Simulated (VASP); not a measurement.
# Si16Ni16H (a cell with a defect) in VASP: single point with PBE

Aim: the single point of Si16Ni16H (a cell with a defect) with PBE.

Program: VASP 6.6.1. These are calculated values, not measurements. Logs are shortened: lines on timing, memory, paths and dates and some standing lists are left out, and cuts for length are marked.

### 1 The cell of the first run

The cell holds a defect, 33 atoms: a = 8.324 Å, b = 8.324 Å, c = 8.324 Å, α = 103.76°, β = 131.83°, γ = 95.47°.

### 2 Single point, PBE

INCAR

```
SYSTEM = Si16Ni16H
PREC = Accurate ; ENCUT = 520
EDIFF = 1E-6 ; ISMEAR = 1
SIGMA = 0.1 ; LREAL = Auto
LASPH = .TRUE. ; NELM = 100
ALGO = Normal ; ISIF = 2
LWAVE = .FALSE. ; LCHARG = .FALSE.
GGA = PE ; NBANDS = 134
LUSENCCL = .FALSE.
```

KPOINTS

```
regular mesh
0
G
  2 2 2
  0 0 0
```

POSCAR

```
Si16Ni16H
1.0
   -5.1384090200      3.3970617200      5.5985037800
    5.1384090200     -3.3970617200      5.5985037800
    5.1384090200      3.3970617200     -5.5985037800
Si Ni H
16 16 1
Direct
    0.1716666000      0.2073829200      0.7865247000
    0.1744422300      0.7073979700      0.2861569700
    0.6716637200      0.2073746600      0.2865618800
    0.6720884400      0.7073996100      0.7838269900
    0.3360200200      0.2928976800      0.2077138600
    0.3461223500      0.8067431800      0.7114596100
    0.8350345000      0.2916909000      0.7075012800
    0.8362295300      0.7954024000      0.2099512800
    0.3388219400      0.1179159200      0.5379570900
    0.3370057000      0.6194465200      0.0396192700
    0.8308063600      0.1178706000      0.0299407300
    0.8306321900      0.6194185000      0.5332478500
    0.1698079000      0.3648037500      0.4458946200
    0.1735731100      0.8821033200      0.9593336000
    0.6731806700      0.3817604200      0.9594218400
    0.6742058000      0.8807537000      0.4574229000
    0.4734885900      0.1035424200      0.8809556300
    0.4711845600      0.5975398500      0.3772034500
    0.9718159400      0.0970592000      0.3760945400
    0.9726653900      0.5982532400      0.8764389000
    0.0355530600      0.4031055300      0.1162332800
    0.0372006700      0.9026214200      0.6173921400
    0.5377406400      0.4031317300      0.6184061600
    0.5360719400      0.9026465000      0.1162679300
    0.0350918100      0.4089386400      0.6246102600
    0.0363031700      0.9120306300      0.1265940100
    0.5365149400      0.4135745100      0.1279020600
    0.5392802000      0.9138631700      0.6254403000
    0.4715795500      0.0876595100      0.3659320900
    0.4733877400      0.5911716400      0.8687900800
    0.9725939000      0.0876655700      0.8669455000
    0.9731623700      0.5911610200      0.3685395300
    0.1927721800      0.5776106300      0.6355372500
```

Potentials or basis: VASP PAW PBE potentials, release 64 (Si, Ni, H).

The run is started by

```sh
cat potpaw_PBE.64/Si/POTCAR potpaw_PBE.64/Ni/POTCAR potpaw_PBE.64/H/POTCAR > POTCAR
mpirun -np 1 vasp_std > vasp.out
```

OUTCAR:

```text
SYSTEM = Si16Ni16H
   PREC = Accurate
   ENCUT = 520
   EDIFF = 1E-6
   ISMEAR = 1
   LREAL = Auto
   LASPH = .TRUE.
   NELM = 100
   ISIF = 2
   GGA = PE

 ion  position               nearest neighbor table
   1  0.172  0.207  0.787-  25 2.31  22 2.31  27 2.33  31 2.38  17 2.40  19 2.43   5 2.63   7 2.63
                            10 3.15
   2  0.174  0.707  0.286-  21 2.30  26 2.32  28 2.33  32 2.40  18 2.40  20 2.42   6 2.63   8 2.66
                            10 3.12   9 3.13
   3  0.672  0.207  0.287-  25 2.31  24 2.31  27 2.33  29 2.38  17 2.40  19 2.43   5 2.63   7 2.63
                            12 3.15
   4  0.672  0.707  0.784-  23 2.30  26 2.32  28 2.33  30 2.40  18 2.40  20 2.42   6 2.63   8 2.66
                            12 3.12  11 3.13
   5  0.336  0.293  0.208-  18 2.31  31 2.32  29 2.32  27 2.39  21 2.43  23 2.43   3 2.63   1 2.63
                            13 3.07  14 3.13
   6  0.346  0.807  0.711-  33 1.89  17 2.25  28 2.34  30 2.38  32 2.39  22 2.42  24 2.42   4 2.63
                             2 2.63
   7  0.835  0.292  0.708-  29 2.32  31 2.32  20 2.32  25 2.40  23 2.42  21 2.42   3 2.63   1 2.63
                            16 3.14
   8  0.836  0.795  0.210-  19 2.28  30 2.32  32 2.32  26 2.40  24 2.41  22 2.41   4 2.66   2 2.66
                            16 3.12
   9  0.339  0.118  0.538-  29 2.31  17 2.31  19 2.34  28 2.39  23 2.42  26 2.43  13 2.58  15 2.65
[... 32 lines left out ...]
                            20 2.68  30 2.71  32 2.71
  26  0.036  0.912  0.127-  14 2.31   2 2.32   4 2.32   8 2.40  11 2.43   9 2.43  19 2.66  20 2.67
                            29 2.69  31 2.69
  27  0.537  0.414  0.128-  15 2.31   1 2.33   3 2.33   5 2.39  12 2.40  10 2.40  17 2.63  18 2.66
                            32 2.70  30 2.70
  28  0.539  0.914  0.625-  16 2.29   2 2.33   4 2.33   6 2.34  11 2.39   9 2.39  18 2.66  29 2.66
                            31 2.66  17 2.73
  29  0.472  0.088  0.366-   9 2.31   7 2.32   5 2.32   3 2.38  14 2.40  16 2.42  28 2.66  24 2.66
                            23 2.68  26 2.69
  30  0.473  0.591  0.869-  33 1.74   8 2.32  10 2.33   6 2.38   4 2.40  15 2.42  13 2.53  24 2.65
                            23 2.68  27 2.70  25 2.71
  31  0.973  0.088  0.867-  11 2.31   7 2.32   5 2.32   1 2.38  14 2.40  16 2.42  28 2.66  22 2.67
                            21 2.68  26 2.69
  32  0.973  0.591  0.369-  33 1.74   8 2.32  12 2.33   6 2.39   2 2.40  15 2.42  13 2.53  22 2.65
                            21 2.68  27 2.70  25 2.71
  33  0.193  0.578  0.636-  32 1.74  30 1.74  25 1.77   6 1.89  13 1.97

  LATTYP: Found a body centered orthorhombic cell.
 ALAT       =     6.7941234400
 B/A-ratio  =     1.5126039629
 C/A-ratio  =     1.6480429976

  Lattice vectors:

 A1 = (   5.1384090200,   3.3970617200,   5.5985037800)
 A2 = (  -5.1384090200,  -3.3970617200,   5.5985037800)
 A3 = (   5.1384090200,  -3.3970617200,  -5.5985037800)

Analysis of symmetry for initial positions (statically):
=====================================================================
 Subroutine PRICEL returns:
 Original cell was already a primitive cell.

 Routine SETGRP: Setting up the symmetry group for a
 body centered orthorhombic supercell.

 Subroutine GETGRP returns: Found  1 space group operations
 (whereof  1 operations were pure point group operations)
 out of a pool of  8 trial point group operations.

The static configuration has the point symmetry C_1 .

Analysis of symmetry for dynamics (positions and initial velocities):
=====================================================================
 Subroutine PRICEL returns:
 Original cell was already a primitive cell.

 Routine SETGRP: Setting up the symmetry group for a
 body centered orthorhombic supercell.

 Subroutine GETGRP returns: Found  1 space group operations
 (whereof  1 operations were pure point group operations)
 out of a pool of  8 trial point group operations.

The dynamic configuration has the point symmetry C_1 .

 Subroutine INISYM returns: Found  1 space group operations
 (whereof  1 operations are pure point group operations),
 and found     1 'primitive' translations

----------------------------------------------------------------------------------------

                                     Primitive cell

  volume of cell :     390.8986

  direct lattice vectors                    reciprocal lattice vectors
    -5.138409020  3.397061720  5.598503780     0.000000000  0.147186022  0.089309576
     5.138409020 -3.397061720  5.598503780     0.097306384  0.000000000  0.089309576
     5.138409020  3.397061720 -5.598503780     0.097306384  0.147186022  0.000000000

  length of vectors
     8.323852483  8.323852483  8.323852483     0.172162497  0.132078510  0.176443354

  position of ions in fractional coordinates (direct lattice)
     0.171666600  0.207382920  0.786524700
     0.174442230  0.707397970  0.286156970
     0.671663720  0.207374660  0.286561880
     0.672088440  0.707399610  0.783826990
     0.336020020  0.292897680  0.207713860
     0.346122350  0.806743180  0.711459610
[... 25 lines left out ...]
     0.973162370  0.591161020  0.368539530
     0.192772180  0.577610630  0.635537250

  ion indices of the primitive-cell ions
   primitive index   ion index
                 1           1
                 2           2
                 3           3
                 4           4
                 5           5
                 6           6
[... 25 lines left out ...]
                32          32
                33          33

----------------------------------------------------------------------------------------

 KPOINTS: regular mesh

Automatic generation of k-mesh.
 Grid dimensions read from file:
 generate k-points for:    2    2    2

 Generating k-lattice:

  Cartesian coordinates                     Fractional coordinates (reciprocal lattice)
     0.000000000  0.073593011  0.044654788     0.500000000  0.000000000  0.000000000
     0.048653192  0.000000000  0.044654788     0.000000000  0.500000000  0.000000000
     0.048653192  0.073593011  0.000000000     0.000000000  0.000000000  0.500000000

  Length of vectors
     0.086081249  0.066039255  0.088221677

  Shift w.r.t. Gamma in fractional coordinates (k-lattice)
     0.000000000  0.000000000  0.000000000

 Subroutine IBZKPT returns following result:
 ===========================================

 Found      8 irreducible k-points:

 Following reciprocal coordinates:
            Coordinates               Weight
  0.000000  0.000000  0.000000      1.000000
  0.500000  0.000000  0.000000      1.000000
  0.000000  0.500000  0.500000      1.000000
  0.000000  0.500000  0.000000      1.000000
  0.500000  0.000000  0.500000      1.000000
  0.500000  0.500000  0.000000      1.000000
  0.000000 -0.000000  0.500000      1.000000
  0.500000  0.500000  0.500000      1.000000
   k-points           NKPTS =      8   k-points in BZ     NKDIM =      8   number of bands    NBANDS=    134
   number of dos      NEDOS =    301   number of ions     NIONS =     33
   total plane-waves  NPLWV = 262144
   dimension x,y,z NGX =    64 NGY =   64 NGZ =   64
   dimension x,y,z NGXF=   128 NGYF=  128 NGZF=  128
   ions per type =              16  16   1
   NGX,Y,Z   is equivalent  to a cutoff of  12.78, 12.78, 12.78 a.u.
   NGXF,Y,Z  is equivalent  to a cutoff of  25.56, 25.56, 25.56 a.u.
 SYSTEM =  Si16Ni16H
   PREC   = accura    normal or accurate (medium, high low for compatibility)
   ISTART =      0    job   : 0-new  1-cont  2-samecut
   ICHARG =      2    charge: 1-file 2-atom 10-const
   ISPIN  =      1    spin polarized calculation?
   LNONCOLLINEAR =      F non collinear calculations
   LSORBIT =      F    spin-orbit coupling
   LASPH  =      T    aspherical Exc in radial PAW
   ENCUT  =  520.0 eV  38.22 Ry    6.18 a.u.  15.48 15.48 15.48*2*pi/ulx,y,z
   NELM   =    100;   NELMIN=  2; NELMDL= -5     # of ELM steps
   EDIFF  = 0.1E-05   stopping-criterion for ELM
   LREAL  =      T    real-space projection
   EDIFFG = 0.1E-04   stopping-criterion for IOM
   NSW    =      0    number of steps for IOM
   IBRION =     -1    ionic relax: 0-MD 1-quasi-New 2-CG
   NFREE  =      0    steps in history (QN), initial steepest desc. (CG)
   ISIF   =      2    stress and relaxation
   ISYM   =      2    0-nonsym 1-usesym 2-fastsym
   POTIM  = 0.5000    time-step for ionic-motion
   TEBEG  =    0.0;   TEEND  =   0.0 temperature during run
   PSTRESS=    0.0 pullay stress
   NELECT =     225.0000    total number of electrons
   NUPDOWN=      -1.0000    fix difference up-down
   EMIN   =  10.00;   EMAX   =-10.00  energy-range for DOS
   EFERMI =   0.00;   METHOD = LEGACY
   ISMEAR =     1;   SIGMA  =   0.10  broadening in eV -4-tet -1-fermi 0-gaus
   EFERMI_NEDOS =   21; number of points for ismear=-14 and -15
   IALGO  =     38    algorithm
   IMIX   =      4    mixing-type and parameters
     AMIX     =   0.40;   BMIX     =  1.00
     AMIX_MAG =   1.60;   BMIX_MAG =  1.00
  volume/ion in A,a.u.               =      11.85        79.94
  Fermi-wavevector in a.u.,A,eV,Ry     =   1.361803  2.573435 25.232108  1.854508
  Thomas-Fermi vector in A             =   2.488348
   LORBIT       =      0    0 simple, 1 ext, 2 COOP (PROOUT), +10 PAW based schemes
   GGA     = PE    functional components
   LHFCALC =     F    Hartree Fock is set to
   AEXX    =    0.0000 exact exchange contribution
   IVDW    =     0    specifies the selected vdW correction
   LEPSILON=     F    determine dielectric tensor
   LRPA    =     F    only Hartree local field effects (RPA)
 non-spin polarized calculation
 Methfessel and Paxton  Order N= 1 SIGMA  =   0.10
  energy-cutoff  :      520.00
  volume of cell :      390.90
 maximum number of plane-waves:     10543
 NGX is ok and might be reduce to    64
   NGX = 31   NGY = 31   NGZ = 31

 number of electron     225.0000038 magnetization

 Free energy of the ion-electron system (eV)
  ---------------------------------------------------
  ext. energy  EPLUGINS =         0.00000000
  ---------------------------------------------------
  free energy    TOTEN  =      -192.76570583 eV

  energy without entropy =     -192.75094119  energy(sigma->0) =     -192.76078428

 E-fermi :  10.4041     XC(G=0): -12.1992

 val. band max:       10.4009919954   @ k =   0.5000   0.0000   0.5000
 cond. band min:      10.4176638489   @ k =   0.0000   0.0000   0.0000
 fundamental gap:      0.0166718534
 Fermi energy:        10.4041102175

 k-point     1 :       0.0000    0.0000    0.0000
  band No.  band energies     occupation
      1      -2.7352      2.00000
      2      -0.8976      2.00000
      3      -0.7806      2.00000
      4      -0.0508      2.00000
      5       0.6109      2.00000
      6       0.6871      2.00000
[... 1005 lines left out ...]
    123      12.8737      0.00000
    124      12.9099      0.00000
 [bands above 124 left out]

------------------------ aborting loop because EDIFF is reached ----------------------------------------

  FORCE on cell =-STRESS in cart. coord.  units (eV):
  Direction    XX          YY          ZZ          XY          YZ          ZX
  --------------------------------------------------------------------------------------
  -------------------------------------------------------------------------------------
  Total        6.3494231      0.9988602     -1.1833199     -0.0006384      0.0032932      0.9179662
  in kB       26.0244031      4.0940318     -4.8500776     -0.0026168      0.0134980      3.7624712
  external PRESSURE =       8.4227858 kB  Pullay stress =       0.0000000 kB

 VOLUME and BASIS-vectors are now :
 -----------------------------------------------------------------------------
  energy-cutoff  :      520.00
  volume of cell :      390.90
      direct lattice vectors                 reciprocal lattice vectors
    -5.138409020  3.397061720  5.598503780     0.000000000  0.147186022  0.089309576
     5.138409020 -3.397061720  5.598503780     0.097306384  0.000000000  0.089309576
     5.138409020  3.397061720 -5.598503780     0.097306384  0.147186022  0.000000000

 POSITION                                       TOTAL-FORCE (eV/Angst)
 -----------------------------------------------------------------------------------
      4.22501      2.55054     -2.28125        -0.370409      0.038374     -0.053521
      4.20894     -0.83839      3.33493        -0.259380     -0.141840      0.009128
     -0.91323      2.55069      3.31698        -0.371075     -0.038030     -0.052464
      4.20907      2.54275      3.33481        -0.259772      0.141069      0.010860
      0.84574      0.85211      2.35811         0.330370     -0.000899      0.019762
      6.02263      0.85211      2.47121         0.394107      0.000085      0.059817
[... 25 lines left out ...]
     -0.06917      2.54963      6.69460        -0.038573      0.010296     -0.079057
      5.24311      0.85164      0.75493        -0.061600      0.000694     -0.315678
 -----------------------------------------------------------------------------------
    total drift:                                0.000033      0.006148     -0.001417

  FREE ENERGIE OF THE ION-ELECTRON SYSTEM (eV)
  ---------------------------------------------------
  free  energy   TOTEN  =      -192.7657058305 eV

  energy  without entropy=     -192.7509411868  energy(sigma->0) =     -192.76078428
```

It took 3.2 min on 1 × NVIDIA H100 80GB with 1 thread of AMD EPYC 7R13 (Zen 3), shared host; peak memory 1.7 GiB.

What came out:

```yaml
Free_energy: -192.7657 eV
Pressure: 0.8 GPa
Largest_force: 0.416 eV/Å
Band_gap_on_the_k_mesh: zero (an odd number of electrons rules out a gap without spin polarisation)
```

Forces on the atoms (eV/Å):
```
Si  -0.370  0.038 -0.054
Si  -0.259 -0.142  0.009
Si  -0.371 -0.038 -0.052
Si  -0.260  0.141  0.011
Si   0.330 -0.001  0.020
Si   0.394  0.000  0.060
Si   0.411  0.001  0.067
Si   0.151  0.002  0.079
Si  -0.248 -0.101  0.105
Si  -0.134 -0.077  0.142
Si  -0.246  0.100  0.107
Si  -0.134  0.079  0.145
Si   0.155 -0.001 -0.107
Si   0.117  0.001 -0.192
Si   0.263  0.000 -0.031
Si   0.259  0.000 -0.084
Ni  -0.005 -0.002 -0.007
Ni  -0.046  0.000 -0.049
Ni   0.026  0.000 -0.014
Ni  -0.059 -0.001 -0.090
Ni   0.033  0.056  0.005
Ni   0.021  0.047  0.064
Ni   0.033 -0.056  0.004
Ni   0.020 -0.047  0.063
Ni   0.001  0.001  0.279
Ni   0.009  0.000 -0.019
Ni  -0.069 -0.001  0.093
Ni  -0.001  0.000  0.004
Ni   0.059  0.036 -0.043
Ni  -0.040 -0.010 -0.079
Ni   0.059 -0.038 -0.042
Ni  -0.039  0.010 -0.079
H   -0.062  0.001 -0.316
```

Caveat: the k points lie up to 0.54 Å⁻¹ apart, too coarse for converged energies and pressures of a metal; an odd number of electrons without spin polarisation forces a metal; a magnetic or distorted state may lie lower. Spin polarisation is off, so any magnetic state and its effect on volume and gap are missing.
